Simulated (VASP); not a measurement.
# B2O (P-3m1) in VASP: single point with PBE

Aim: the single point of B2O with PBE.

Program: VASP 6.6.1. These are calculated values, not measurements. Logs are shortened: lines on timing, memory, paths and dates and some standing lists are left out, and cuts for length are marked.

### 1 The cell of the first run

It takes space group P-3m1 (No. 164, trigonal). The conventional cell has a = 2.879 Å, b = 2.879 Å, c = 7.052 Å, α = 90.00°, β = 90.00°, γ = 120.00°. Within 2.3 Å of O (site symmetry 3m) lie 4 B at 1.74 to 2.00 Å. Within 2.3 Å of B (site symmetry 3m) lie 3 B at 1.69 Å and 1 O at 2.00 Å. B (site symmetry 3m) has 1 B at 1.69 Å and 3 O at 1.74 Å within 2.3 Å.

### 2 Single point, PBE

INCAR

```
SYSTEM = B2O
  PREC = Accurate
  ENCUT = 800
  EDIFF = 1E-6
  ISMEAR = 1
  SIGMA = 0.005
  LREAL = .False.
  LASPH = .True.
  NELM = 300
  ALGO = All
  ISIF = 2
  LWAVE = .False.
  LCHARG = .False.
  GGA = PE
  NBANDS = 21
  GGA_COMPAT = .False.
  ISEARCH = 1
  KPAR = 4
```

KPOINTS

```
regular mesh
0
Gamma
  9 9 3
  0 0 0
```

POSCAR

```
B2O
1.0
    2.8790000000      0.0000000000      0.0000000000
   -1.4395000000      2.4932871375      0.0000000000
    0.0000000000      0.0000000000      7.0520000000
O B
2 4
Direct
    0.3333333333      0.6666666667      0.6940000000
    0.6666666667      0.3333333333      0.3060000000
    0.3333333333      0.6666666667      0.9770000000
    0.6666666667      0.3333333333      0.0230000000
    0.0000000000      0.0000000000      0.6200000000
    0.0000000000      0.0000000000      0.3800000000
```

Potentials or basis: VASP PAW PBE potentials, release 64 (O, B).

Launch:

```bash
$ cat potpaw_PBE.64/O/POTCAR potpaw_PBE.64/B/POTCAR > POTCAR
$ mpirun -np 4 vasp_std > vasp.out
```

OUTCAR:

```text
SYSTEM = B2O
   PREC = Accurate
   ENCUT = 800
   EDIFF = 1E-6
   ISMEAR = 1
   LREAL = .False.
   LASPH = .True.
   NELM = 300
   ISIF = 2
   GGA = PE

 ion  position               nearest neighbor table
   1  0.333  0.667  0.694-   5 1.74   5 1.74   5 1.74   3 2.00
   2  0.667  0.333  0.306-   6 1.74   6 1.74   6 1.74   4 2.00
   3  0.333  0.667  0.977-   4 1.69   4 1.69   4 1.69   1 2.00
   4  0.667  0.333  0.023-   3 1.69   3 1.69   3 1.69   2 2.00
   5  0.000  0.000  0.620-   6 1.69   1 1.74   1 1.74   1 1.74
   6  0.000  0.000  0.380-   5 1.69   2 1.74   2 1.74   2 1.74

  LATTYP: Found a hexagonal cell.
 ALAT       =     2.8790000000
 C/A-ratio  =     2.4494616186

  Lattice vectors:

 A1 = (   2.8790000000,   0.0000000000,   0.0000000000)
 A2 = (  -1.4395000000,   2.4932871375,   0.0000000000)
 A3 = (   0.0000000000,   0.0000000000,   7.0520000000)

Analysis of symmetry for initial positions (statically):
=====================================================================
 Subroutine PRICEL returns:
 Original cell was already a primitive cell.

 Routine SETGRP: Setting up the symmetry group for a
 hexagonal supercell.

 Subroutine GETGRP returns: Found 12 space group operations
 (whereof 12 operations were pure point group operations)
 out of a pool of 24 trial point group operations.

The static configuration has the point symmetry D_3d.

Analysis of symmetry for dynamics (positions and initial velocities):
=====================================================================
 Subroutine PRICEL returns:
 Original cell was already a primitive cell.

 Routine SETGRP: Setting up the symmetry group for a
 hexagonal supercell.

 Subroutine GETGRP returns: Found 12 space group operations
 (whereof 12 operations were pure point group operations)
 out of a pool of 24 trial point group operations.

The dynamic configuration has the point symmetry D_3d.

 Subroutine INISYM returns: Found 12 space group operations
 (whereof 12 operations are pure point group operations),
 and found     1 'primitive' translations

----------------------------------------------------------------------------------------

                                     Primitive cell

  volume of cell :      50.6205

  direct lattice vectors                    reciprocal lattice vectors
     2.879000000  0.000000000  0.000000000     0.347342827  0.200538475  0.000000000
    -1.439500000  2.493287137  0.000000000     0.000000000  0.401076950  0.000000000
     0.000000000  0.000000000  7.052000000     0.000000000  0.000000000  0.141803744

  length of vectors
     2.879000000  2.879000000  7.052000000     0.401076950  0.401076950  0.141803744

  position of ions in fractional coordinates (direct lattice)
     0.333333333  0.666666667  0.694000000
     0.666666667  0.333333333  0.306000000
     0.333333333  0.666666667  0.977000000
     0.666666667  0.333333333  0.023000000
     0.000000000  0.000000000  0.620000000
     0.000000000  0.000000000  0.380000000

  ion indices of the primitive-cell ions
   primitive index   ion index
                 1           1
                 2           2
                 3           3
                 4           4
                 5           5
                 6           6

----------------------------------------------------------------------------------------

 KPOINTS: regular mesh

Automatic generation of k-mesh.
 Grid dimensions read from file:
 generate k-points for:    9    9    3

 Generating k-lattice:

  Cartesian coordinates                     Fractional coordinates (reciprocal lattice)
     0.038593647  0.022282053  0.000000000     0.111111111 -0.000000000  0.000000000
     0.000000000  0.044564106  0.000000000     0.000000000  0.111111111  0.000000000
     0.000000000  0.000000000  0.047267915     0.000000000  0.000000000  0.333333333

  Length of vectors
     0.044564106  0.044564106  0.047267915

  Shift w.r.t. Gamma in fractional coordinates (k-lattice)
     0.000000000  0.000000000  0.000000000

 Subroutine IBZKPT returns following result:
 ===========================================

 Found     31 irreducible k-points:

 Following reciprocal coordinates:
            Coordinates               Weight
  0.000000  0.000000  0.000000      1.000000
  0.111111 -0.000000  0.000000      6.000000
  0.222222  0.000000  0.000000      6.000000
  0.333333 -0.000000  0.000000      6.000000
  0.444444  0.000000  0.000000      6.000000
  0.111111  0.111111  0.000000      6.000000
[... 16 lines left out ...]
  0.222222  0.111111  0.333333     12.000000
 -0.111111  0.333333  0.333333     12.000000
 [... further k-points ...]
   k-points           NKPTS =     31   k-points in BZ     NKDIM =     31   number of bands    NBANDS=     21
   number of dos      NEDOS =    301   number of ions     NIONS =      6
   total plane-waves  NPLWV =  54880
   dimension x,y,z NGX =    28 NGY =   28 NGZ =   70
   dimension x,y,z NGXF=    56 NGYF=   56 NGZF=  140
   ions per type =               2   4
   NGX,Y,Z   is equivalent  to a cutoff of  16.17, 16.17, 16.50 a.u.
   NGXF,Y,Z  is equivalent  to a cutoff of  32.34, 32.34, 33.00 a.u.
 SYSTEM =  B2O
   PREC   = accura    normal or accurate (medium, high low for compatibility)
   ISTART =      0    job   : 0-new  1-cont  2-samecut
   ICHARG =      2    charge: 1-file 2-atom 10-const
   ISPIN  =      1    spin polarized calculation?
   LNONCOLLINEAR =      F non collinear calculations
   LSORBIT =      F    spin-orbit coupling
   LASPH  =      T    aspherical Exc in radial PAW
   ENCUT  =  800.0 eV  58.80 Ry    7.67 a.u.   6.64  6.64 16.26*2*pi/ulx,y,z
   NELM   =    300;   NELMIN=  2; NELMDL= -5     # of ELM steps
   EDIFF  = 0.1E-05   stopping-criterion for ELM
   LREAL  =      F    real-space projection
   EDIFFG = 0.1E-04   stopping-criterion for IOM
   NSW    =      0    number of steps for IOM
   IBRION =     -1    ionic relax: 0-MD 1-quasi-New 2-CG
   NFREE  =      0    steps in history (QN), initial steepest desc. (CG)
   ISIF   =      2    stress and relaxation
   ISYM   =      2    0-nonsym 1-usesym 2-fastsym
   POTIM  = 0.5000    time-step for ionic-motion
   TEBEG  =    0.0;   TEEND  =   0.0 temperature during run
   PSTRESS=    0.0 pullay stress
   NELECT =      24.0000    total number of electrons
   NUPDOWN=      -1.0000    fix difference up-down
   EMIN   =  10.00;   EMAX   =-10.00  energy-range for DOS
   EFERMI =   0.00;   METHOD = LEGACY
   ISMEAR =     1;   SIGMA  =   0.01  broadening in eV -4-tet -1-fermi 0-gaus
   EFERMI_NEDOS =   21; number of points for ismear=-14 and -15
   IALGO  =     58    algorithm
   IMIX   =      4    mixing-type and parameters
     AMIX     =   0.40;   BMIX     =  1.00
     AMIX_MAG =   1.60;   BMIX_MAG =  1.00
  volume/ion in A,a.u.               =       8.44        56.93
  Fermi-wavevector in a.u.,A,eV,Ry     =   1.276546  2.412322 22.171644  1.629570
  Thomas-Fermi vector in A             =   2.409196
   LORBIT       =      0    0 simple, 1 ext, 2 COOP (PROOUT), +10 PAW based schemes
   GGA     = PE    functional components
   LHFCALC =     F    Hartree Fock is set to
   AEXX    =    0.0000 exact exchange contribution
   IVDW    =     0    specifies the selected vdW correction
   LEPSILON=     F    determine dielectric tensor
   LRPA    =     F    only Hartree local field effects (RPA)
 non-spin polarized calculation
 Methfessel and Paxton  Order N= 1 SIGMA  =   0.01
  energy-cutoff  :      800.00
  volume of cell :       50.62
 maximum number of plane-waves:      2642
 NGX is ok and might be reduce to    28

 number of electron      24.0000000 magnetization

 Free energy of the ion-electron system (eV)
  ---------------------------------------------------
  ext. energy  EPLUGINS =         0.00000000
  ---------------------------------------------------
  free energy    TOTEN  =       -37.64411861 eV

  energy without entropy =      -37.64402899  energy(sigma->0) =      -37.64408874

 E-fermi :   6.1746     XC(G=0): -11.0694

 val. band max:        6.1738467243   @ k =   0.3333  -0.0000   0.0000
 cond. band min:       6.1764332366   @ k =   0.1111   0.1111   0.3333
 fundamental gap:      0.0025865123
 Fermi energy:         6.1746339155

 k-point     1 :       0.0000    0.0000    0.0000
  band No.  band energies     occupation
      1     -17.3145      2.00000
      2     -16.8050      2.00000
      3      -6.4182      2.00000
      4      -3.5742      2.00000
      5      -1.9696      2.00000
      6      -0.7834      2.00000
[... 13 lines left out ...]
     20      14.9757      0.00000
     21      14.9757      0.00000

 k-point     2 :       0.1111   -0.0000    0.0000
  band No.  band energies     occupation
      1     -17.1930      2.00000
      2     -16.7035      2.00000
      3      -6.2046      2.00000
      4      -3.6171      2.00000
      5      -1.9211      2.00000
      6      -1.4259      2.00000
[... 13 lines left out ...]
     20      15.0322      0.00000
     21      15.8890      0.00000

 k-point     3 :       0.2222    0.0000    0.0000
  band No.  band energies     occupation
      1     -16.8603      2.00000
      2     -16.4337      2.00000
      3      -5.5901      2.00000
      4      -4.1239      2.00000
      5      -3.0029      2.00000
      6      -1.5608      2.00000
[... 13 lines left out ...]
     20      14.6305      0.00000
     21      15.0831      0.00000

 k-point     4 :       0.3333   -0.0000    0.0000
  band No.  band energies     occupation
      1     -16.4223      2.00000
      2     -16.1058      2.00000
      3      -5.3417      2.00000
      4      -4.4673      2.00000
      5      -4.2658      2.00000
      6      -2.0010      2.00000
[... 13 lines left out ...]
     20      14.0942      0.00000
     21      14.8777      0.00000

 k-point     5 :       0.4444    0.0000    0.0000
  band No.  band energies     occupation
      1     -16.0742      2.00000
      2     -15.8936      2.00000
      3      -6.0331      2.00000
      4      -5.1421      2.00000
      5      -3.1503      2.00000
      6      -2.2748      2.00000
[... 13 lines left out ...]
     20      14.7758      0.00000
     21      14.7914      0.00000

 k-point     6 :       0.1111    0.1111    0.0000
  band No.  band energies     occupation
      1     -16.9654      2.00000
      2     -16.5173      2.00000
      3      -5.7884      2.00000
      4      -3.8930      2.00000
      5      -2.5480      2.00000
      6      -1.6235      2.00000
[... 13 lines left out ...]
     20      15.2693      0.00000
     21      15.6587      0.00000

 k-point     7 :       0.2222    0.1111    0.0000
  band No.  band energies     occupation
      1     -16.5763      2.00000
      2     -16.2150      2.00000
      3      -5.1390      2.00000
      4      -4.5238      2.00000
      5      -3.7803      2.00000
      6      -2.0421      2.00000
[... 13 lines left out ...]
     20      13.8708      0.00000
     21      15.8074      0.00000
[... 291 lines left out ...]
      1     -16.0712      2.00000
      2     -15.8968      2.00000
      3      -6.0308      2.00000
      4      -5.2281      2.00000
      5      -2.7327      2.00000
      6      -2.2583      2.00000
[... 13 lines left out ...]
     20      14.5602      0.00000
     21      14.7938      0.00000

 k-point    21 :       0.0000    0.4444    0.3333
  band No.  band energies     occupation
      1     -16.0706      2.00000
      2     -15.8974      2.00000
      3      -6.0289      2.00000
      4      -5.2277      2.00000
      5      -2.7935      2.00000
      6      -2.2568      2.00000
[... 13 lines left out ...]
     20      14.5071      0.00000
     21      14.8045      0.00000

 k-point    22 :       0.1111    0.1111    0.3333
  band No.  band energies     occupation
      1     -16.9552      2.00000
      2     -16.5300      2.00000
      3      -5.4268      2.00000
      4      -4.5004      2.00000
      5      -2.5293      2.00000
      6      -2.3043      2.00000
[... 13 lines left out ...]
     20      15.0869      0.00000
     21      16.1479      0.00000

 k-point    23 :       0.2222    0.1111    0.3333
  band No.  band energies     occupation
      1     -16.5684      2.00000
      2     -16.2242      2.00000
      3      -5.0210      2.00000
      4      -4.6194      2.00000
      5      -3.4779      2.00000
      6      -2.6846      2.00000
[... 13 lines left out ...]
     20      13.8262      0.00000
     21      15.7540      0.00000

 k-point    24 :      -0.1111    0.3333    0.3333
  band No.  band energies     occupation
      1     -16.5682      2.00000
      2     -16.2245      2.00000
      3      -5.0728      2.00000
      4      -4.4867      2.00000
      5      -3.6397      2.00000
      6      -2.5795      2.00000
[... 13 lines left out ...]
     20      13.8245      0.00000
     21      15.5250      0.00000

 [... further k-points ...]
[... 5 lines left out ...]
  --------------------------------------------------------------------------------------
  -------------------------------------------------------------------------------------
  Total       -9.0613305     -9.0613305      0.1982609      0.0000000     -0.0000000      0.0000000
  in kB     -286.7981131   -286.7981131      6.2751095      0.0000000     -0.0000000      0.0000000
  external PRESSURE =    -189.1070389 kB  Pullay stress =       0.0000000 kB

 VOLUME and BASIS-vectors are now :
 -----------------------------------------------------------------------------
  energy-cutoff  :      800.00
  volume of cell :       50.62
      direct lattice vectors                 reciprocal lattice vectors
     2.879000000  0.000000000  0.000000000     0.347342827  0.200538475  0.000000000
    -1.439500000  2.493287137  0.000000000     0.000000000  0.401076950  0.000000000
     0.000000000  0.000000000  7.052000000     0.000000000  0.000000000  0.141803744

 POSITION                                       TOTAL-FORCE (eV/Angst)
 -----------------------------------------------------------------------------------
     -0.00000      1.66219      4.89409         0.000000     -0.000000      0.188777
      1.43950      0.83110      2.15791        -0.000000      0.000000     -0.188777
     -0.00000      1.66219      6.88980         0.000000     -0.000000     -0.033476
      1.43950      0.83110      0.16220        -0.000000      0.000000      0.033476
      0.00000      0.00000      4.37224         0.000000     -0.000000     -0.162227
      0.00000      0.00000      2.67976         0.000000      0.000000      0.162227
 -----------------------------------------------------------------------------------
    total drift:                               -0.000000      0.000000     -0.000000

  FREE ENERGIE OF THE ION-ELECTRON SYSTEM (eV)
  ---------------------------------------------------
  free  energy   TOTEN  =       -37.6441186098 eV

  energy  without entropy=      -37.6440291869  energy(sigma->0) =      -37.64408880
```

Wall time 80 s (4 MPI ranks of Intel Xeon Platinum 8375C at 2.90GHz (Ice Lake), shared host); peak memory 0.28 GiB.

What came out:

```yaml
Free_energy: -37.6441 eV
Pressure: -18.9 GPa
Largest_force: 0.189 eV/Å
Band_gap_on_the_k_mesh: zero (bands 12 and 13 overlap by 1.19 eV)
```

Forces in eV/Å, atoms in the order of the input:
```
O    0.000  0.000  0.189
O    0.000  0.000 -0.189
B    0.000  0.000 -0.033
B    0.000  0.000  0.033
B    0.000  0.000 -0.162
B    0.000  0.000  0.162
```

Caveat: the stress differs along the axes, from -29 to 1 GPa.
